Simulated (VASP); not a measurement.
# AcC3H9 in VASP: single point with PBE

Aim: the single point of AcC3H9 with PBE.

All numbers are computed with VASP 6.6.1; they aren't measurements. Logs are shortened: lines on timing, memory, paths and dates and some standing lists are left out, and cuts for length are marked.

**1. The cell of the first run**

The cell holds a molecule in a box, 13 atoms: a = 14.200 Å, b = 14.470 Å, c = 11.110 Å, α = 90.00°, β = 90.00°, γ = 90.00°.

**2. Single point, PBE**

File INCAR:

```
SYSTEM = AcH9C3
ALGO = Normal
EDIFF = 1E-6
ENCUT = 520
GGA = PE
GGA_COMPAT = .FALSE.
ISIF = 2
ISMEAR = 0
LASPH = .TRUE.
LCHARG = .TRUE.
LELF = .TRUE.
LMAXMIX = 6
LREAL = .FALSE.
LVHAR = .TRUE.
LWAVE = .FALSE.
NBANDS = 28
NELM = 200
NELMDL = -8
PREC = Accurate
SIGMA = 0.01
```

File KPOINTS:

```
k-points
0
G
  1 1 1
  0 0 0
```

File POSCAR:

```
AcH9C3
1.0
   14.2000000000      0.0000000000      0.0000000000
    0.0000000000     14.4700000000      0.0000000000
    0.0000000000      0.0000000000     11.1100000000
Ac C H
1 3 9
Direct
    0.4646514100      0.5071859000      0.4050405000
    0.6213908500      0.5076143700      0.5171107100
    0.3859035200      0.6401803700      0.5171107100
    0.3866584500      0.3737643400      0.5171107100
    0.6830281700      0.5283994500      0.4609351900
    0.6195070400      0.5559972400      0.5951710200
    0.6376070400      0.4377560500      0.5541503200
    0.3367422500      0.6821707000      0.4609351900
    0.3441478900      0.6143877000      0.5951710200
    0.4394450700      0.6888908100      0.5541503200
    0.3741831000      0.3109882500      0.4609351900
    0.4302985900      0.3511734600      0.5951710200
    0.3169014100      0.3949122300      0.5541503200
```

Potentials or basis: VASP PAW PBE potentials, release 64 (Ac, C, H).

Command:

```console
$ cat potpaw_PBE.64/Ac/POTCAR potpaw_PBE.64/C/POTCAR potpaw_PBE.64/H/POTCAR > POTCAR
$ mpirun -np 1 vasp_gam > vasp.out
```

OUTCAR:

```text
SYSTEM = AcH9C3
   EDIFF = 1E-6
   ENCUT = 520
   GGA = PE
   ISIF = 2
   ISMEAR = 0
   LASPH = .TRUE.
   LREAL = .FALSE.
   NELM = 200
   NELMDL = -8
   PREC = Accurate

 ion  position               nearest neighbor table
   1  0.465  0.507  0.405-   2 2.55   4 2.55   3 2.55
   2  0.621  0.508  0.517-   6 1.11   7 1.12   5 1.12   1 2.55
   3  0.386  0.640  0.517-   9 1.11  10 1.12   8 1.12   1 2.55
   4  0.387  0.374  0.517-  12 1.11  13 1.12  11 1.12   1 2.55
   5  0.683  0.528  0.461-   2 1.12
   6  0.620  0.556  0.595-   2 1.11
   7  0.638  0.438  0.554-   2 1.12
   8  0.337  0.682  0.461-   3 1.12
   9  0.344  0.614  0.595-   3 1.11
  10  0.439  0.689  0.554-   3 1.12
  11  0.374  0.311  0.461-   4 1.12
  12  0.430  0.351  0.595-   4 1.11
  13  0.317  0.395  0.554-   4 1.12

  LATTYP: Found a simple orthorhombic cell.
 ALAT       =    11.1100000000
 B/A-ratio  =     1.2781278128
 C/A-ratio  =     1.3024302430

  Lattice vectors:

 A1 = (   0.0000000000,   0.0000000000,  11.1100000000)
 A2 = (  14.2000000000,   0.0000000000,   0.0000000000)
 A3 = (   0.0000000000,  14.4700000000,   0.0000000000)

Analysis of symmetry for initial positions (statically):
=====================================================================
 Subroutine PRICEL returns:
 Original cell was already a primitive cell.

 Routine SETGRP: Setting up the symmetry group for a
 simple orthorhombic supercell.

 Subroutine GETGRP returns: Found  1 space group operations
 (whereof  1 operations were pure point group operations)
 out of a pool of  8 trial point group operations.

The static configuration has the point symmetry C_1 .

Analysis of symmetry for dynamics (positions and initial velocities):
=====================================================================
 Subroutine PRICEL returns:
 Original cell was already a primitive cell.

 Routine SETGRP: Setting up the symmetry group for a
 simple orthorhombic supercell.

 Subroutine GETGRP returns: Found  1 space group operations
 (whereof  1 operations were pure point group operations)
 out of a pool of  8 trial point group operations.

The dynamic configuration has the point symmetry C_1 .

 Subroutine INISYM returns: Found  1 space group operations
 (whereof  1 operations are pure point group operations),
 and found     1 'primitive' translations

----------------------------------------------------------------------------------------

                                     Primitive cell

  volume of cell :    2282.8161

  direct lattice vectors                    reciprocal lattice vectors
    14.200000000  0.000000000  0.000000000     0.070422535  0.000000000  0.000000000
     0.000000000 14.470000000  0.000000000     0.000000000  0.069108500  0.000000000
     0.000000000  0.000000000 11.110000000     0.000000000  0.000000000  0.090009001

  length of vectors
    14.200000000 14.470000000 11.110000000     0.070422535  0.069108500  0.090009001

  position of ions in fractional coordinates (direct lattice)
     0.464651410  0.507185900  0.405040500
     0.621390850  0.507614370  0.517110710
     0.385903520  0.640180370  0.517110710
     0.386658450  0.373764340  0.517110710
     0.683028170  0.528399450  0.460935190
     0.619507040  0.555997240  0.595171020
     0.637607040  0.437756050  0.554150320
     0.336742250  0.682170700  0.460935190
     0.344147890  0.614387700  0.595171020
     0.439445070  0.688890810  0.554150320
     0.374183100  0.310988250  0.460935190
     0.430298590  0.351173460  0.595171020
     0.316901410  0.394912230  0.554150320

  ion indices of the primitive-cell ions
   primitive index   ion index
                 1           1
                 2           2
                 3           3
                 4           4
                 5           5
                 6           6
                 7           7
                 8           8
                 9           9
                10          10
                11          11
                12          12
                13          13

----------------------------------------------------------------------------------------

 KPOINTS: k-points

Automatic generation of k-mesh.
 Grid dimensions read from file:
 generate k-points for:    1    1    1

 Generating k-lattice:

  Cartesian coordinates                     Fractional coordinates (reciprocal lattice)
     0.070422535  0.000000000  0.000000000     1.000000000  0.000000000  0.000000000
     0.000000000  0.069108500  0.000000000     0.000000000  1.000000000  0.000000000
     0.000000000  0.000000000  0.090009001     0.000000000  0.000000000  1.000000000

  Length of vectors
     0.070422535  0.069108500  0.090009001

  Shift w.r.t. Gamma in fractional coordinates (k-lattice)
     0.000000000  0.000000000  0.000000000

 Subroutine IBZKPT returns following result:
 ===========================================

 Found      1 irreducible k-points:

 Following reciprocal coordinates:
            Coordinates               Weight
  0.000000  0.000000  0.000000      1.000000
   k-points           NKPTS =      1   k-points in BZ     NKDIM =      1   number of bands    NBANDS=     28
   number of dos      NEDOS =    301   number of ions     NIONS =     13
   total plane-waves  NPLWV = 979776
   dimension x,y,z NGX =   108 NGY =  108 NGZ =   84
   dimension x,y,z NGXF=   216 NGYF=  216 NGZF=  168
   ions per type =               1   3   9
   NGX,Y,Z   is equivalent  to a cutoff of  12.64, 12.41, 12.57 a.u.
   NGXF,Y,Z  is equivalent  to a cutoff of  25.29, 24.82, 25.14 a.u.
 SYSTEM =  AcH9C3
   PREC   = accura    normal or accurate (medium, high low for compatibility)
   ISTART =      0    job   : 0-new  1-cont  2-samecut
   ICHARG =      2    charge: 1-file 2-atom 10-const
   ISPIN  =      1    spin polarized calculation?
   LNONCOLLINEAR =      F non collinear calculations
   LSORBIT =      F    spin-orbit coupling
   LASPH  =      T    aspherical Exc in radial PAW
   ENCUT  =  520.0 eV  38.22 Ry    6.18 a.u.  26.40 26.90 20.66*2*pi/ulx,y,z
   NELM   =    200;   NELMIN=  2; NELMDL= -8     # of ELM steps
   EDIFF  = 0.1E-05   stopping-criterion for ELM
   LREAL  =      F    real-space projection
   EDIFFG = 0.1E-04   stopping-criterion for IOM
   NSW    =      0    number of steps for IOM
   IBRION =     -1    ionic relax: 0-MD 1-quasi-New 2-CG
   NFREE  =      0    steps in history (QN), initial steepest desc. (CG)
   ISIF   =      2    stress and relaxation
   ISYM   =      2    0-nonsym 1-usesym 2-fastsym
   POTIM  = 0.5000    time-step for ionic-motion
   TEBEG  =    0.0;   TEEND  =   0.0 temperature during run
   PSTRESS=    0.0 pullay stress
   NELECT =      32.0000    total number of electrons
   NUPDOWN=      -1.0000    fix difference up-down
   EMIN   =  10.00;   EMAX   =-10.00  energy-range for DOS
   EFERMI =   0.00;   METHOD = LEGACY
   ISMEAR =     0;   SIGMA  =   0.01  broadening in eV -4-tet -1-fermi 0-gaus
   EFERMI_NEDOS =   21; number of points for ismear=-14 and -15
   IALGO  =     38    algorithm
   IMIX   =      4    mixing-type and parameters
     AMIX     =   0.40;   BMIX     =  1.00
     AMIX_MAG =   1.60;   BMIX_MAG =  1.00
  volume/ion in A,a.u.               =     175.60      1185.02
  Fermi-wavevector in a.u.,A,eV,Ry     =   0.394731  0.745933  2.119958  0.155813
  Thomas-Fermi vector in A             =   1.339691
   LORBIT       =      0    0 simple, 1 ext, 2 COOP (PROOUT), +10 PAW based schemes
   GGA     = PE    functional components
   LHFCALC =     F    Hartree Fock is set to
   AEXX    =    0.0000 exact exchange contribution
   IVDW    =     0    specifies the selected vdW correction
   LEPSILON=     F    determine dielectric tensor
   LRPA    =     F    only Hartree local field effects (RPA)
 non-spin polarized calculation
 Gauss-broadening in eV      SIGMA  =   0.01
  energy-cutoff  :      520.00
  volume of cell :     2282.82
 maximum number of plane-waves:     30715
 NGX is ok and might be reduce to   108
   NGX = 53   NGY = 53   NGZ = 41

 number of electron      31.9999998 magnetization

 Free energy of the ion-electron system (eV)
  ---------------------------------------------------
  ext. energy  EPLUGINS =         0.00000000
  ---------------------------------------------------
  free energy    TOTEN  =       -62.70639762 eV

  energy without entropy =      -62.70639762  energy(sigma->0) =      -62.70639762

 E-fermi :  -4.5089     XC(G=0):  -0.9885

 val. band max:       -4.5770502822   @ k =   0.0000   0.0000   0.0000
 cond. band min:      -1.6796786587   @ k =   0.0000   0.0000   0.0000
 fundamental gap:      2.8973716235
 Fermi energy:        -4.5088962828

 k-point     1 :       0.0000    0.0000    0.0000
  band No.  band energies     occupation
      1     -38.4214      2.00000
      2     -18.4843      2.00000
      3     -18.4014      2.00000
      4     -18.4010      2.00000
      5     -15.0152      2.00000
      6     -14.8800      2.00000
[... 20 lines left out ...]
     27       0.7694      0.00000
     28       0.7914      0.00000

------------------------ aborting loop because EDIFF is reached ----------------------------------------

  FORCE on cell =-STRESS in cart. coord.  units (eV):
  Direction    XX          YY          ZZ          XY          YZ          ZX
  --------------------------------------------------------------------------------------
  -------------------------------------------------------------------------------------
  Total       -1.1446432     -1.1490536     -1.2595040      0.0001982      0.0000936      0.0031449
  in kB       -0.8033592     -0.8064546     -0.8839734      0.0001391      0.0000657      0.0022072
  external PRESSURE =      -0.8312624 kB  Pullay stress =       0.0000000 kB

 VOLUME and BASIS-vectors are now :
 -----------------------------------------------------------------------------
  energy-cutoff  :      520.00
  volume of cell :     2282.82
      direct lattice vectors                 reciprocal lattice vectors
    14.200000000  0.000000000  0.000000000     0.070422535  0.000000000  0.000000000
     0.000000000 14.470000000  0.000000000     0.000000000  0.069108500  0.000000000
     0.000000000  0.000000000 11.110000000     0.000000000  0.000000000  0.090009001

 POSITION                                       TOTAL-FORCE (eV/Angst)
 -----------------------------------------------------------------------------------
      6.59805      7.33898      4.50000        -0.004203     -0.000034     -0.009804
      8.82375      7.34518      5.74510         0.284988     -0.011407      0.186385
      5.47983      9.26341      5.74510        -0.131090      0.250350      0.186011
      5.49055      5.40837      5.74510        -0.150705     -0.239267      0.185984
      9.69900      7.64594      5.12099        -0.243074     -0.082289      0.162258
      8.79700      8.04528      6.61235         0.009257     -0.184851     -0.232342
      9.05402      6.33433      6.15661        -0.053972      0.274868     -0.112438
      4.78174      9.87101      5.12099         0.193280     -0.169836      0.162332
      4.88690      8.89019      6.61235         0.155751      0.100364     -0.232869
      6.24012      9.96825      6.15661        -0.211193     -0.184276     -0.112527
      5.31340      4.50000      5.12099         0.050353      0.252553      0.162330
      6.11024      5.08148      6.61235        -0.164910      0.084465     -0.232497
      4.50000      5.71438      6.15661         0.265518     -0.090641     -0.112824
 -----------------------------------------------------------------------------------
    total drift:                               -0.000263      0.000236      0.000159

  FREE ENERGIE OF THE ION-ELECTRON SYSTEM (eV)
  ---------------------------------------------------
  free  energy   TOTEN  =       -62.7063976164 eV

  energy  without entropy=      -62.7063976164  energy(sigma->0) =      -62.70639762
```

Run time: 5.4 min. Hardware: 1 thread of Intel Xeon Platinum 8259CL at 2.50GHz (Skylake/Cascade Lake), shared host; peak memory 1.6 GiB.

What came out:

| Property | Result |
| --- | --- |
| Free energy | -62.7064 eV |
| Largest force | 0.341 eV/Å |
| Gap between the frontier levels | 2.90 eV |

Forces on the atoms (eV/Å):
```
Ac  -0.004  0.000 -0.010
C    0.285 -0.011  0.186
C   -0.131  0.250  0.186
C   -0.151 -0.239  0.186
H   -0.243 -0.082  0.162
H    0.009 -0.185 -0.232
H   -0.054  0.275 -0.112
H    0.193 -0.170  0.162
H    0.156  0.100 -0.233
H   -0.211 -0.184 -0.113
H    0.050  0.253  0.162
H   -0.165  0.084 -0.232
H    0.266 -0.091 -0.113
```

Levels at points of the mesh, in eV from the valence-band top:
```tsv
k point	band 12	band 13	band 14	band 15	band 16	band 17	band 18	band 19	band 20	band 21
(0.00, 0.00, 0.00)	-3.56	-3.49	-0.28	0.00	0.00	2.90	3.93	3.93	4.04	4.47
```

Caveat: spin-orbit coupling is left out, which moves the levels of the heavy elements.
